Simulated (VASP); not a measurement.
# Li6Fe2Se (P-3m1) in VASP: notebook

The runs below take Li6Fe2Se through single point, with PBE.

All numbers are computed with VASP 6.6.1; they aren't measurements. Logs are shortened: lines on timing, memory, paths and dates and some standing lists are left out, and cuts for length are marked.

## Step 1: The cell of the first run

It takes space group P-3m1 (No. 164, trigonal). The conventional cell has a = 5.275 Å, b = 5.275 Å, c = 4.187 Å, α = 90.00°, β = 90.00°, γ = 120.00°. Within 2.2 Å of Li (site symmetry m) lie 1 Se at 1.66 Å. Within 3.5 Å of Fe (site symmetry 3m) lie 12 Li at 2.60 to 2.74 Å and 3 Se at 3.30 Å and 3 Fe at 3.46 Å. Se (site symmetry -3m) has 6 Li at 1.66 Å within 2.2 Å.

The cell was generated, and may not be a known phase.

## Step 2: Single point, PBE, collinear spin, ferromagnetic start

INCAR reads:

```
PREC     = Accurate       # precision mode
ENCUT    = 520            # plane-wave cutoff, eV
EDIFF    = 1E-6           # SCF threshold, eV
ISMEAR   = 0              # smearing method
SIGMA    = 0.1            # smearing width, eV
LREAL    = F              # projectors in reciprocal space
LASPH    = T              # aspherical terms in the spheres
NELM     = 150            # most SCF steps
ALGO     = Normal         # electronic algorithm
ISIF     = 2              # what is computed and relaxed
LWAVE    = F              # write WAVECAR
LCHARG   = T              # write CHGCAR
ISPIN    = 2              # spin polarisation
MAGMOM   = 0 0 0 0 0 0 4 4 0 # initial moments
LORBIT   = 11             # projections on sites
LMAXMIX  = 4              # l up to which the mixer works
GGA      = PE             # functional
LELF     = T              # ELF
LVHAR    = T            
NBANDS   = 34             # bands
```

KPOINTS reads:

```
regular mesh
0
Gamma
  6 6 4
```

POSCAR reads:

```
Li6Fe2Se
1.0
    5.2751316400      0.0000000000      0.0000000000
   -2.6375658200      4.5683980000      0.0000000000
    0.0000000000      0.0000000000      4.1870305900
Li Fe Se
6 2 1
Direct
    0.8483256600      0.1516743400      0.2190292000
    0.8483256600      0.6966513200      0.2190292000
    0.3033486800      0.1516743400      0.2190292000
    0.1516743400      0.8483256600      0.7809708000
    0.1516743400      0.3033486800      0.7809708000
    0.6966513200      0.8483256600      0.7809708000
    0.6666666700      0.3333333300      0.6969341600
    0.3333333300      0.6666666700      0.3030658400
    0.0000000000      0.0000000000      0.0000000000
```

Potentials or basis: VASP PAW PBE potentials, release 64 (Li_sv, Fe, Se).

Launch:

```sh
$ cat potpaw_PBE.64/Li_sv/POTCAR potpaw_PBE.64/Fe/POTCAR potpaw_PBE.64/Se/POTCAR > POTCAR
$ mpirun -np 1 vasp_std > vasp.out
```

OUTCAR:

```text
PREC = Accurate
   ENCUT = 520
   EDIFF = 1E-6
   ISMEAR = 0
   LREAL = F
   LASPH = T
   NELM = 150
   ISIF = 2
   ISPIN = 2
   LORBIT = 11
   GGA = PE

 ion  position               nearest neighbor table
   1  0.848  0.152  0.219-   9 1.66   6 2.30   5 2.30   2 2.40   3 2.40   7 2.60   8 2.66   8 2.66
                             7 2.74
   2  0.848  0.697  0.219-   9 1.66   6 2.30   4 2.30   3 2.40   1 2.40   7 2.60   8 2.66   8 2.66
                             7 2.74
   3  0.303  0.152  0.219-   9 1.66   4 2.30   5 2.30   2 2.40   1 2.40   7 2.60   8 2.66   8 2.66
                             7 2.74
   4  0.152  0.848  0.781-   9 1.66   3 2.30   2 2.30   5 2.40   6 2.40   8 2.60   7 2.66   7 2.66
                             8 2.74
   5  0.152  0.303  0.781-   9 1.66   3 2.30   1 2.30   6 2.40   4 2.40   8 2.60   7 2.66   7 2.66
                             8 2.74
   6  0.697  0.848  0.781-   9 1.66   1 2.30   2 2.30   5 2.40   4 2.40   8 2.60   7 2.66   7 2.66
                             8 2.74
   7  0.667  0.333  0.697-   1 2.60   2 2.60   3 2.60   6 2.66   5 2.66   4 2.66   4 2.66   6 2.66
                             5 2.66   1 2.74   2 2.74   3 2.74
   8  0.333  0.667  0.303-   4 2.60   5 2.60   6 2.60   3 2.66   2 2.66   1 2.66   1 2.66   3 2.66
                             2 2.66   4 2.74   5 2.74   6 2.74
   9  0.000  0.000  0.000-   2 1.66   5 1.66   3 1.66   4 1.66   1 1.66   6 1.66

  LATTYP: Found a hexagonal cell.
 ALAT       =     5.2751316400
 C/A-ratio  =     0.7937300670

  Lattice vectors:

 A1 = (   5.2751316400,   0.0000000000,   0.0000000000)
 A2 = (  -2.6375658200,   4.5683980000,   0.0000000000)
 A3 = (   0.0000000000,   0.0000000000,   4.1870305900)

Analysis of symmetry for initial positions (statically):
=====================================================================
 Subroutine PRICEL returns:
 Original cell was already a primitive cell.

 Routine SETGRP: Setting up the symmetry group for a
 hexagonal supercell.

 Subroutine GETGRP returns: Found 12 space group operations
 (whereof 12 operations were pure point group operations)
 out of a pool of 24 trial point group operations.

The static configuration has the point symmetry D_3d.

Analysis of symmetry for dynamics (positions and initial velocities):
=====================================================================
 Subroutine PRICEL returns:
 Original cell was already a primitive cell.

 Routine SETGRP: Setting up the symmetry group for a
 hexagonal supercell.

 Subroutine GETGRP returns: Found 12 space group operations
 (whereof 12 operations were pure point group operations)
 out of a pool of 24 trial point group operations.

The dynamic configuration has the point symmetry D_3d.

Analysis of structural, dynamic, and magnetic symmetry:
=====================================================================
 Subroutine PRICEL returns:
 Original cell was already a primitive cell.

 Routine SETGRP: Setting up the symmetry group for a
 hexagonal supercell.

 Subroutine GETGRP returns: Found 12 space group operations
 (whereof 12 operations were pure point group operations)
 out of a pool of 24 trial point group operations.

The overall configuration has the point symmetry D_3d.

 Subroutine INISYM returns: Found 12 space group operations
 (whereof 12 operations are pure point group operations),
 and found     1 'primitive' translations

----------------------------------------------------------------------------------------

                                     Primitive cell

  volume of cell :     100.9028

  direct lattice vectors                    reciprocal lattice vectors
     5.275131640  0.000000000  0.000000000     0.189568729  0.109447557  0.000000000
    -2.637565820  4.568398000  0.000000000     0.000000000  0.218895114  0.000000000
     0.000000000  0.000000000  4.187030590     0.000000000  0.000000000  0.238832743

  length of vectors
     5.275131640  5.275131633  4.187030590     0.218895113  0.218895114  0.238832743

  position of ions in fractional coordinates (direct lattice)
     0.848325660  0.151674340  0.219029200
     0.848325660  0.696651320  0.219029200
     0.303348680  0.151674340  0.219029200
     0.151674340  0.848325660  0.780970800
     0.151674340  0.303348680  0.780970800
[... 77 lines left out ...]
 SYSTEM =  unknown system
   PREC   = accura    normal or accurate (medium, high low for compatibility)
   ISTART =      0    job   : 0-new  1-cont  2-samecut
   ICHARG =      2    charge: 1-file 2-atom 10-const
   ISPIN  =      2    spin polarized calculation?
   LNONCOLLINEAR =      F non collinear calculations
   LSORBIT =      F    spin-orbit coupling
   LASPH  =      T    aspherical Exc in radial PAW
   ENCUT  =  520.0 eV  38.22 Ry    6.18 a.u.   9.81  9.81  7.79*2*pi/ulx,y,z
   NELM   =    150;   NELMIN=  2; NELMDL= -5     # of ELM steps
   EDIFF  = 0.1E-05   stopping-criterion for ELM
   LREAL  =      F    real-space projection
   EDIFFG = 0.1E-04   stopping-criterion for IOM
   NSW    =      0    number of steps for IOM
   IBRION =     -1    ionic relax: 0-MD 1-quasi-New 2-CG
   NFREE  =      0    steps in history (QN), initial steepest desc. (CG)
   ISIF   =      2    stress and relaxation
   ISYM   =      2    0-nonsym 1-usesym 2-fastsym
   POTIM  = 0.5000    time-step for ionic-motion
   TEBEG  =    0.0;   TEEND  =   0.0 temperature during run
   PSTRESS=    0.0 pullay stress
   NELECT =      40.0000    total number of electrons
   NUPDOWN=      -1.0000    fix difference up-down
   EMIN   =  10.00;   EMAX   =-10.00  energy-range for DOS
   EFERMI =   0.00;   METHOD = LEGACY
   ISMEAR =     0;   SIGMA  =   0.10  broadening in eV -4-tet -1-fermi 0-gaus
   EFERMI_NEDOS =   21; number of points for ismear=-14 and -15
   IALGO  =     38    algorithm
   IMIX   =      4    mixing-type and parameters
     AMIX     =   0.40;   BMIX     =  1.00
     AMIX_MAG =   1.60;   BMIX_MAG =  1.00
  volume/ion in A,a.u.               =      11.21        75.66
  Fermi-wavevector in a.u.,A,eV,Ry     =   1.202616  2.272615 19.677911  1.446286
  Thomas-Fermi vector in A             =   2.338393
   LORBIT       =     11    0 simple, 1 ext, 2 COOP (PROOUT), +10 PAW based schemes
   GGA     = PE    functional components
   LHFCALC =     F    Hartree Fock is set to
   AEXX    =    0.0000 exact exchange contribution
   IVDW    =     0    specifies the selected vdW correction
   LEPSILON=     F    determine dielectric tensor
   LRPA    =     F    only Hartree local field effects (RPA)
 spin polarized calculation
 Gauss-broadening in eV      SIGMA  =   0.10
  energy-cutoff  :      520.00
  volume of cell :      100.90
 maximum number of plane-waves:      2739
 NGX is ok and might be reduce to    40

 number of electron      40.0000002 magnetization       5.0574537

 Free energy of the ion-electron system (eV)
  ---------------------------------------------------
  ext. energy  EPLUGINS =         0.00000000
  ---------------------------------------------------
  free energy    TOTEN  =       -14.43715678 eV

  energy without entropy =      -14.41242393  energy(sigma->0) =      -14.42479035

 E-fermi :   4.2584     XC(G=0): -10.1196

 val. band max:        4.2578662455   @ k =   0.0000   0.0000   0.2500
 cond. band min:       4.2756130694   @ k =   0.1667  -0.0000   0.0000
 fundamental gap:      0.0177468239
 Fermi energy:         4.2584492745

 spin component 1

 k-point     1 :       0.0000    0.0000    0.0000
  band No.  band energies     occupation
      1     -41.8562      1.00000
      2     -41.6672      1.00000
      3     -41.6672      1.00000
      4     -41.6241      1.00000
      5     -41.5415      1.00000
      6     -41.5415      1.00000
[... 829 lines left out ...]
     31      12.9545      0.00000
     32      12.9545      0.00000
 Fermi energy:         4.2584492745

 spin component 2

 k-point     1 :       0.0000    0.0000    0.0000
  band No.  band energies     occupation
      1     -41.8957      1.00000
      2     -41.7061      1.00000
      3     -41.7061      1.00000
      4     -41.6627      1.00000
      5     -41.5800      1.00000
      6     -41.5800      1.00000
[... 829 lines left out ...]
     31      12.8619      0.00000
     32      12.8619      0.00000
 [bands above 32 left out]

------------------------ aborting loop because EDIFF is reached ----------------------------------------

  FORCE on cell =-STRESS in cart. coord.  units (eV):
  Direction    XX          YY          ZZ          XY          YZ          ZX
  --------------------------------------------------------------------------------------
  -------------------------------------------------------------------------------------
  Total       38.0926544     38.0926542     34.7545469      0.0000000      0.0000000      0.0000000
  in kB      604.8510658    604.8510635    551.8472024      0.0000000      0.0000000      0.0000000
  external PRESSURE =     587.1831105 kB  Pullay stress =       0.0000000 kB

 VOLUME and BASIS-vectors are now :
 -----------------------------------------------------------------------------
  energy-cutoff  :      520.00
  volume of cell :      100.90
      direct lattice vectors                 reciprocal lattice vectors
     5.275131640  0.000000000  0.000000000     0.189568729  0.109447557  0.000000000
    -2.637565820  4.568398000  0.000000000     0.000000000  0.218895114  0.000000000
     0.000000000  0.000000000  4.187030590     0.000000000  0.000000000  0.238832743

 POSITION                                       TOTAL-FORCE (eV/Angst)
 -----------------------------------------------------------------------------------
      4.07498      0.69291      0.91708        -8.250590      4.763480      6.250122
      2.63757      3.18258      0.91708        -0.000000     -9.526961      6.250122
      1.20015      0.69291      0.91708         8.250590      4.763480      6.250122
     -1.43741      3.87549      3.26995         8.250590     -4.763480     -6.250122
      0.00000      1.38582      3.26995         0.000000      9.526961     -6.250122
      1.43741      3.87549      3.26995        -8.250590     -4.763480     -6.250122
      2.63757      1.52280      2.91808        -0.000000      0.000000     -0.130609
     -0.00000      3.04560      1.26895        -0.000000      0.000000      0.130609
      0.00000      0.00000      0.00000        -0.000000      0.000000      0.000000
 -----------------------------------------------------------------------------------
    total drift:                               -0.000000     -0.000000      0.000000

  FREE ENERGIE OF THE ION-ELECTRON SYSTEM (eV)
  ---------------------------------------------------
  free  energy   TOTEN  =       -14.4371567766 eV

  energy  without entropy=      -14.4124239325  energy(sigma->0) =      -14.42479035

 total charge

# of ion       s       p       d       tot
------------------------------------------
    1        2.095   0.310   0.000   2.405
    2        2.095   0.310   0.000   2.405
    3        2.095   0.310   0.000   2.405
    4        2.095   0.310   0.000   2.405
    5        2.095   0.310   0.000   2.405
    6        2.095   0.310   0.000   2.405
    7        0.429   0.230   6.123   6.782
    8        0.429   0.230   6.123   6.782
    9        1.577   3.081   0.127   4.784
--------------------------------------------------
tot         15.007   5.401  12.372  32.780

 magnetization (x)

# of ion       s       p       d       tot
------------------------------------------
    1       -0.005  -0.020   0.000  -0.025
    2       -0.005  -0.020   0.000  -0.025
    3       -0.005  -0.020   0.000  -0.025
    4       -0.005  -0.020   0.000  -0.025
    5       -0.005  -0.020   0.000  -0.025
    6       -0.005  -0.020   0.000  -0.025
    7        0.051  -0.028   2.819   2.842
    8        0.051  -0.028   2.819   2.842
    9        0.004   0.050  -0.018   0.036
--------------------------------------------------
tot          0.077  -0.126   5.620   5.571
```

Wall time 5.1 min (1 thread of AMD EPYC (Zen 3), shared host); peak memory 0.3 GiB.

What came out:

| Property | Result |
| --- | --- |
| Free energy | -14.4372 eV |
| Largest force | 11.394 eV/Å |
| Net moment | 5.06 μB per cell |
| Site moments | Li -0.03; Fe +2.84; Se +0.04 μB |
| Valence electrons inside the program's atomic spheres | Li 2.40; Fe 6.78; Se 4.78 |

Forces on the atoms (eV/Å):
```
Li  -8.251  4.763  6.250
Li   0.000 -9.527  6.250
Li   8.251  4.763  6.250
Li   8.251 -4.763 -6.250
Li   0.000  9.527 -6.250
Li  -8.251 -4.763 -6.250
Fe   0.000  0.000 -0.131
Fe   0.000  0.000  0.131
Se   0.000  0.000  0.000
```

Caveat: the k points lie up to 0.38 Å⁻¹ apart; the cutoff is under 1.25 times the usual one of these potentials, so pressure, stress and relaxed cells hold a basis-set (Pulay) error; atoms lie so close that the PAW spheres overlap strongly, which falsifies energies and pressures; the run started ferromagnetic, and an antiferromagnetic order may lie lower in energy; forces of over 1 eV/Å act on the atoms, so gaps and moduli don't describe the material at rest.

## Step 3: Single point, PBE, collinear spin, ferromagnetic start

This run uses another cell than the first one, of 17.94 Å³/atom.

INCAR reads:

```
PREC = Accurate ; ENCUT = 520
EDIFF = 1E-6 ; ISMEAR = 0
SIGMA = 0.1 ; LREAL = False
LASPH = True ; NELM = 150
ALGO = Normal ; ISIF = 2
LWAVE = False ; LCHARG = False
ISPIN = 2 ; MAGMOM = 0 0 0 0 0 0 4 4 0
LORBIT = 11 ; LMAXMIX = 4
GGA = PE ; NBANDS = 34
```

KPOINTS reads:

```
Automatic mesh
0
Gamma
  6 6 4
```

POSCAR reads:

```
Li6Fe2Se
1.0
    6.3407233783      0.0000000000      0.0000000000
   -3.1703616891      5.4912275240      0.0000000000
    0.0000000000      0.0000000000      4.6376750967
Li Fe Se
6 2 1
Direct
    0.8126075295      0.1873924705      0.2643942608
    0.8126075295      0.6252150591      0.2643942608
    0.3747849409      0.1873924705      0.2643942608
    0.1873924705      0.8126075295      0.7356057392
    0.1873924705      0.3747849409      0.7356057392
    0.6252150591      0.8126075295      0.7356057392
    0.6666666667      0.3333333333      0.7461036153
    0.3333333333      0.6666666667      0.2538963847
    0.0000000000      0.0000000000      0.0000000000
```

Potentials or basis: VASP PAW PBE potentials, release 64 (Li_sv, Fe, Se).

Launch:

```sh
$ cat potpaw_PBE.64/Li_sv/POTCAR potpaw_PBE.64/Fe/POTCAR potpaw_PBE.64/Se/POTCAR > POTCAR
$ mpirun -np 1 vasp_std > vasp.out
```

Wall time 10 min (1 thread of AMD EPYC (Zen 3), shared host); peak memory 0.43 GiB.

Results (log left out):

```yaml
Free_energy: -30.0927 eV
Largest_force: 0.032 eV/Å
Net_moment: 5.76 μB per cell
Site_moments: Li -0.01; Fe +3.02; Se +0.03 μB
Valence_electrons_inside_the_program's_atomic_spheres: Li 2.09; Fe 6.67; Se 3.94
```

Forces in eV/Å, atoms in the order of the input:
```
Li   0.003 -0.002 -0.014
Li   0.000  0.003 -0.014
Li  -0.003 -0.002 -0.014
Li  -0.003  0.002  0.014
Li   0.000 -0.003  0.014
Li   0.003  0.002  0.014
Fe   0.000  0.000  0.032
Fe   0.000  0.000 -0.032
Se   0.000  0.000  0.000
```

Levels at points of the mesh, in eV from the Fermi level:
Spin up:
```tsv
k point	band 20	band 21	band 22	band 23	band 24	band 25	band 26	band 27
(0.00, 0.00, 0.00)	-2.12	-2.12	-0.61	-0.42	-0.42	0.39	3.25	3.25
(0.50, 0.00, 0.00)	-2.10	-2.08	-1.84	0.44	0.81	1.94	2.35	2.98
(0.00, 0.00, 0.50)	-2.12	-2.07	-2.07	0.51	0.51	0.71	0.80	1.54
(0.50, 0.00, 0.50)	-2.15	-2.02	-0.94	-0.71	-0.50	0.54	2.26	2.55
```
Spin down:
| k point | band 14 | band 15 | band 16 | band 17 | band 18 | band 19 | band 20 | band 21 |
| --- | --- | --- | --- | --- | --- | --- | --- | --- |
| (0.00, 0.00, 0.00) | -0.86 | -0.31 | -0.31 | -0.25 | -0.25 | -0.05 | 0.69 | 0.71 |
| (0.50, 0.00, 0.00) | -0.54 | -0.43 | -0.23 | -0.15 | -0.05 | 0.32 | 0.33 | 0.57 |
| (0.00, 0.00, 0.50) | -0.68 | -0.45 | -0.45 | 0.17 | 0.17 | 0.25 | 0.25 | 0.44 |
| (0.50, 0.00, 0.50) | -0.68 | -0.66 | -0.56 | -0.03 | 0.07 | 0.13 | 0.50 | 0.56 |

Caveat: the cutoff is under 1.25 times the usual one of these potentials, so pressure, stress and relaxed cells hold a basis-set (Pulay) error; the run started ferromagnetic, and an antiferromagnetic order may lie lower in energy.

[end of part 1 of 2]
